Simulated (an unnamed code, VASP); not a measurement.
**K2Nb2O: VASP beside the unnamed code**

```
K Nb O
1.0
     4.54293    0.00000    0.00000
    -2.27147    3.93430    0.00000
     0.00000    0.00000    7.47189
K Nb O
2 2 1
Direct
  0.33333 0.66667 0.12504
  0.66667 0.33333 0.12504
  0.33333 0.66667 0.61130
  0.66667 0.33333 0.61130
  0.00000 0.00000 0.20156
```

Alike in both runs: functional PBE; k mesh 6 × 6 × 4; occupations gaussian, width 0.1 eV; collinear spin.

The unnamed code relaxed the structure, and its values are those at the end. VASP's run is a single point on that final structure, the one shown.

|  | VASP | unnamed code |
| --- | --- | --- |
| version | VASP 6.6.1 | unnamed code |
| potentials or method | VASP PAW PBE potentials, release 64 (K_sv, Nb_sv, O) | scalar-relativistic, plane waves, PAW |
| plane-wave cutoff (eV) | 520 | 420 |
| valence electrons in the cell | 50 | 50 |

VASP gave:

| Quantity | Value |
| --- | --- |
| gap on the k mesh at the Fermi level (eV) | none |
| pressure (GPa) | 0.0 |
| rms of the force components (eV/Å) | 0.006 |
| net moment per atom (μB) | 0.36 |
| size of the moment on the site where the two differ most (μB) | 0.54 |

**Question.** Estimate the unnamed code's values.

**Answer.** gap on the k mesh at the Fermi level (eV): none; pressure (GPa): -0.1; rms of the force components (eV/Å): 0.010; net moment per atom (μB): 0.36; size of the moment on the site where the two differ most (μB): 0.48.

Site moments also hang on the region over which each program counts them. A gap of «none» marks a metal or a gap that the smearing closes. The functional is the same, so the differences come from potentials, cutoffs and numerics. The unnamed code's warnings: no starting moments.

Time and hardware:

|  | VASP | unnamed code |
| --- | --- | --- |
| wall time | not given | 6.6 min |
| run on | 1 core | 1 thread |
| processor | Intel Xeon Platinum 8488C (Sapphire Rapids) | Arm Neoverse V2 |
| launch command | `mpirun -np 1 vasp_std > vasp.out` | `dft run input.yaml --threads 1 --pin off --max-ram 2560MiB --backend cpu --events-out ev --progress --plain --runs-dir out` |

Each time is that of a single run on a shared host, so it is rough. The unnamed code's time covers its whole relaxation, of 17 steps. The unnamed code was a development build.
